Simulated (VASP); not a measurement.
# HfSiO4 (F-43m) in VASP: relaxation of cell and atoms with PBE

Aim: the relaxation of cell and atoms of HfSiO4 with PBE.

Everything below comes from runs of VASP 6.6.1. Logs are shortened: lines on timing, memory, paths and dates and some standing lists are left out, and cuts for length are marked.

## Step 1: The cell of the first run

It takes space group F-43m (No. 216, cubic). The conventional cell has a = 6.576 Å, b = 6.576 Å, c = 6.576 Å, α = 90.00°, β = 90.00°, γ = 90.00°. Hf (site symmetry -43m) has 4 O at 1.42 Å within 1.9 Å. Si (site symmetry -43m) has 4 O at 1.42 Å within 1.9 Å. Within 1.9 Å of O (site symmetry 3m) lie 1 Si at 1.42 Å and 1 Hf at 1.42 Å.

## Step 2: Relaxation of cell and atoms, PBE

The input, INCAR:

```
PREC = Accurate ; ENCUT = 800
EDIFF = 1E-7 ; ISMEAR = 0
SIGMA = 0.1 ; LREAL = F
LASPH = T ; NELM = 300
ALGO = All ; ISIF = 3
LWAVE = F ; LCHARG = F
GGA = PE ; IBRION = 2
NSW = 90 ; EDIFFG = -0.04
GGA_COMPAT = F ; NELMIN = 4
ISEARCH = 1 ; KPAR = 4
```

The input, KPOINTS:

```
Automatic mesh
0
Gamma
  4 4 4
```

The input, POSCAR:

```
HfSiO4
1.0
    0.0000000000      3.2879132400      3.2879132400
    3.2879132400      0.0000000000      3.2879132400
    3.2879132400      3.2879132400      0.0000000000
Hf Si O
1 1 4
Direct
    0.0000000000      0.0000000000      0.0000000000
    0.7500000000      0.7500000000      0.7500000000
    0.8750000000      0.3750000000      0.8750000000
    0.8750000000      0.8750000000      0.3750000000
    0.8750000000      0.8750000000      0.8750000000
    0.3750000000      0.8750000000      0.8750000000
```

Potentials or basis: VASP PAW PBE potentials, release 64 (Hf_pv, Si, O).

Run with:

```console
$ cat potpaw_PBE.64/Hf_pv/POTCAR potpaw_PBE.64/Si/POTCAR potpaw_PBE.64/O/POTCAR > POTCAR
$ mpirun -np 4 vasp_std > vasp.out
```

OUTCAR:

```text
PREC = Accurate
   ENCUT = 800
   EDIFF = 1E-7
   ISMEAR = 0
   LREAL = F
   LASPH = T
   NELM = 300
   ISIF = 3
   GGA = PE
   IBRION = 2
   NSW = 90
   EDIFFG = -0.04
   NELMIN = 4

 ion  position               nearest neighbor table
   1  0.000  0.000  0.000-   3 1.42   4 1.42   5 1.42   6 1.42   2 2.85   2 2.85   2 2.85   2 2.85

   2  0.750  0.750  0.750-   3 1.42   4 1.42   5 1.42   6 1.42   1 2.85   1 2.85   1 2.85   1 2.85

   3  0.875  0.375  0.875-   1 1.42   2 1.42
   4  0.875  0.875  0.375-   1 1.42   2 1.42
   5  0.875  0.875  0.875-   1 1.42   2 1.42
   6  0.375  0.875  0.875-   1 1.42   2 1.42

 -----------------------------------------------------------------------------
|                                                                             |
|           W    W    AA    RRRRR   N    N  II  N    N   GGGG   !!!           |
|           W    W   A  A   R    R  NN   N  II  NN   N  G    G  !!!           |
|           W    W  A    A  R    R  N N  N  II  N N  N  G       !!!           |
|           W WW W  AAAAAA  RRRRR   N  N N  II  N  N N  G  GGG   !            |
|           WW  WW  A    A  R   R   N   NN  II  N   NN  G    G                |
|           W    W  A    A  R    R  N    N  II  N    N   GGGG   !!!           |
|                                                                             |
|     The distance between some ions is very small. Please check the          |
|     nearest-neighbor list in the OUTCAR file.                               |
|     I HOPE YOU KNOW WHAT YOU ARE DOING!                                     |
|                                                                             |
 -----------------------------------------------------------------------------

  LATTYP: Found a face centered cubic cell.
 ALAT       =     6.5758264800

  Lattice vectors:

 A1 = (   0.0000000000,   3.2879132400,   3.2879132400)
 A2 = (   3.2879132400,   0.0000000000,   3.2879132400)
 A3 = (   3.2879132400,   3.2879132400,   0.0000000000)

Analysis of symmetry for initial positions (statically):
=====================================================================
 Subroutine PRICEL returns:
 Original cell was already a primitive cell.

 Routine SETGRP: Setting up the symmetry group for a
 face centered cubic supercell.

 Subroutine GETGRP returns: Found 24 space group operations
 (whereof 24 operations were pure point group operations)
 out of a pool of 48 trial point group operations.

The static configuration has the point symmetry T_d .

Analysis of symmetry for dynamics (positions and initial velocities):
=====================================================================
 Subroutine PRICEL returns:
[... 109 lines left out ...]
   TEBEG  =    0.0;   TEEND  =   0.0 temperature during run
   PSTRESS=    0.0 pullay stress
   NELECT =      38.0000    total number of electrons
   NUPDOWN=      -1.0000    fix difference up-down
   EMIN   =  10.00;   EMAX   =-10.00  energy-range for DOS
   EFERMI =   0.00;   METHOD = LEGACY
   ISMEAR =     0;   SIGMA  =   0.10  broadening in eV -4-tet -1-fermi 0-gaus
   EFERMI_NEDOS =   21; number of points for ismear=-14 and -15
   IALGO  =     58    algorithm
   IMIX   =      4    mixing-type and parameters
     AMIX     =   0.40;   BMIX     =  1.00
     AMIX_MAG =   1.60;   BMIX_MAG =  1.00
  volume/ion in A,a.u.               =      11.85        79.95
  Fermi-wavevector in a.u.,A,eV,Ry     =   1.328635  2.510756 24.017969  1.765271
  Thomas-Fermi vector in A             =   2.457858
   LORBIT       =      0    0 simple, 1 ext, 2 COOP (PROOUT), +10 PAW based schemes
   GGA     = PE    functional components
   LHFCALC =     F    Hartree Fock is set to
   AEXX    =    0.0000 exact exchange contribution
   IVDW    =     0    specifies the selected vdW correction
   LEPSILON=     F    determine dielectric tensor
   LRPA    =     F    only Hartree local field effects (RPA)
 conjugate gradient relaxation of ions
 non-spin polarized calculation
 Gauss-broadening in eV      SIGMA  =   0.10
  energy-cutoff  :      800.00
  volume of cell :       71.09
 maximum number of plane-waves:      3695
 NGX is ok and might be reduce to    48
   NGX = 21   NGY = 21   NGZ = 21

--------------------------------------- Ionic step        1  -------------------------------------------

 number of electron      38.0000005 magnetization

 Free energy of the ion-electron system (eV)
  ---------------------------------------------------
  ext. energy  EPLUGINS =         0.00000000
  ---------------------------------------------------
  free energy    TOTEN  =        -9.62685897 eV

  energy without entropy =       -9.62685897  energy(sigma->0) =       -9.62685897

 E-fermi :   4.0123     XC(G=0):  -9.2445

 val. band max:        3.5695898982   @ k =   0.5000   0.5000   0.0000
 cond. band min:       6.2647340210   @ k =   0.0000   0.0000   0.0000
 fundamental gap:      2.6951441228
 Fermi energy:         4.0123224825
[... 245 lines left out ...]
--------------------------------------- Ionic step        2  -------------------------------------------

 number of electron      38.0000105 magnetization

------------------------ aborting loop EDIFF was not reached (unconverged)  ----------------------------

  FORCE on cell =-STRESS in cart. coord.  units (eV):
  Direction    XX          YY          ZZ          XY          YZ          ZX
  --------------------------------------------------------------------------------------
  -------------------------------------------------------------------------------------
  Total      -64.5374279    -64.5374279    -64.5374279      0.0000000      0.0000000      0.0000000
  in kB     -156.5143277   -156.5143277   -156.5143277      0.0000000      0.0000000      0.0000000
  external PRESSURE =    -156.5143277 kB  Pullay stress =       0.0000000 kB
[... 494 lines left out ...]
     22       5.9449      0.00000
     23       6.8539      0.00000

[... ionic steps 4 to 18 ...]

--------------------------------------- Ionic step       19  -------------------------------------------

 number of electron      37.9999996 magnetization

------------------------ aborting loop because EDIFF is reached ----------------------------------------
[... 75 lines left out ...]
--------------------------------------- Ionic step       21  -------------------------------------------

 number of electron      37.9999996 magnetization

 Free energy of the ion-electron system (eV)
  ---------------------------------------------------
  ext. energy  EPLUGINS =         0.00000000
  ---------------------------------------------------
  free energy    TOTEN  =       -40.97996200 eV

  energy without entropy =      -40.97627409  energy(sigma->0) =      -40.97811804

 E-fermi :   2.5434     XC(G=0):  -9.5881

 val. band max:        2.5261938341   @ k =   0.0000   0.0000   0.0000
 cond. band min:       3.0134480108   @ k =   0.5000   0.0000   0.0000
 fundamental gap:      0.4872541767
 Fermi energy:         2.5434462964
[... 239 lines left out ...]
  FREE ENERGIE OF THE ION-ELECTRON SYSTEM (eV)
  ---------------------------------------------------
  free  energy   TOTEN  =       -40.9799619987 eV

  energy  without entropy=      -40.9762740687  energy(sigma->0) =      -40.97811803

 reached required accuracy - stopping structural energy minimisation
```

Run time: 36 min. Hardware: 4 MPI ranks of Intel Xeon 6975P-C (Granite Rapids), shared host; peak memory 0.35 GiB.

What came out:

```yaml
Free_energy: -40.9800 eV
Relaxed_volume: 14.37 Å³/atom
Relaxed_cell: a = 4.959 Å, b = 4.959 Å, c = 4.959 Å, α = 60.00°, β = 60.00°, γ = 60.00°
Space_group_after_relaxing_to_0.1_Å: F-43m (No. 216)
Pressure_after_relaxing: 0.0 GPa
Band_gap_on_the_k_mesh: 0.10 eV (least direct gap 0.12 eV)
```

Final structure:
```cif
data_structure
_symmetry_space_group_name_H-M 'P 1'
_symmetry_Int_Tables_number 1
_cell_length_a 4.9586
_cell_length_b 4.9586
_cell_length_c 4.9586
_cell_angle_alpha 60.000
_cell_angle_beta 60.000
_cell_angle_gamma 60.000
_cell_volume 86.21
loop_
_atom_site_label
_atom_site_type_symbol
_atom_site_fract_x
_atom_site_fract_y
_atom_site_fract_z
_atom_site_occupancy
Hf1 Hf 0.00000 0.00000 0.00000 1
Si1 Si 0.75000 0.75000 0.75000 1
O1 O 0.61917 0.14250 0.61917 1
O2 O 0.61917 0.61917 0.14250 1
O3 O 0.61917 0.61917 0.61917 1
O4 O 0.14250 0.61917 0.61917 1
```

Caveat: the volume moved by over 15 % at a fixed basis, so the end points are rough; semilocal functionals underestimate gaps, and a narrow one can read as zero; spin-orbit coupling is left out, which moves the levels of the heavy elements.

The gap in the log of VASP goes by the Fermi energy; the results here count the filled bands.